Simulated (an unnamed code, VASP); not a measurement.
## Two plane-wave programs on SbAuSe3

```xyz
5
Lattice="4.7299 0.0000 0.0000 0.0000 4.7299 0.0000 0.0000 0.0000 4.7892" Properties=species:S:1:pos:R:3 pbc="T T T"
Sb    0.0000    0.0000    0.0000
Se    2.3650    2.3650    4.6695
Se    0.0000    2.3650    2.3228
Se    2.3650    0.0000    2.3228
Au    2.3650    2.3650    2.4664
```

Alike in both runs: task relaxation of cell and atoms; functional PBE; k mesh 4 × 4 × 4; occupations gaussian, width 0.1 eV; no spin polarisation.

```csv
,VASP,unnamed code
version,VASP 6.6.1,unnamed code
potentials or method,"VASP PAW PBE potentials, release 64 (Sb, Se, Au), cutoff 600 eV","scalar-relativistic, plane waves, PAW"
valence electrons in the cell,34,82
```

```tsv
	VASP	unnamed code	unnamed code less VASP
gap on the k mesh at the Fermi level, each at its own relaxed structure (eV)	none	none	-
relaxed volume (Å³/atom)	27.31	27.33	+0.016
relaxed cell length with the largest relative difference (Å)	4.888	4.890	+0.0018
```

A gap of «none» marks a metal or a gap that the smearing closes. VASP's potentials hold 34 valence electrons a cell and the unnamed code's 82, so a difference there can come from the potentials and not from the codes.

Neither program's run includes spin-orbit coupling. Noted on VASP's run: the volume moved by over 15 %.

Cost of the runs:

|  | VASP | unnamed code |
| --- | --- | --- |
| wall time | not given | 179 s |
| run on | 1 core | 1 thread |
| processor | Intel Xeon Platinum 8559C (Emerald Rapids) | Intel Xeon Platinum 8259CL (Skylake/Cascade Lake) |
| launch command | `mpirun -np 1 vasp_std > vasp.out` | `dft run input.yaml --threads 1 --pin off --max-ram 2560MiB --backend cpu --events-out ev --progress --plain --runs-dir out` |

Each run was timed once on a host shared with other jobs, which can slow it. The unnamed code's time covers its whole relaxation, of 14 steps. The unnamed code was a development build. These times show the scale of the cost.
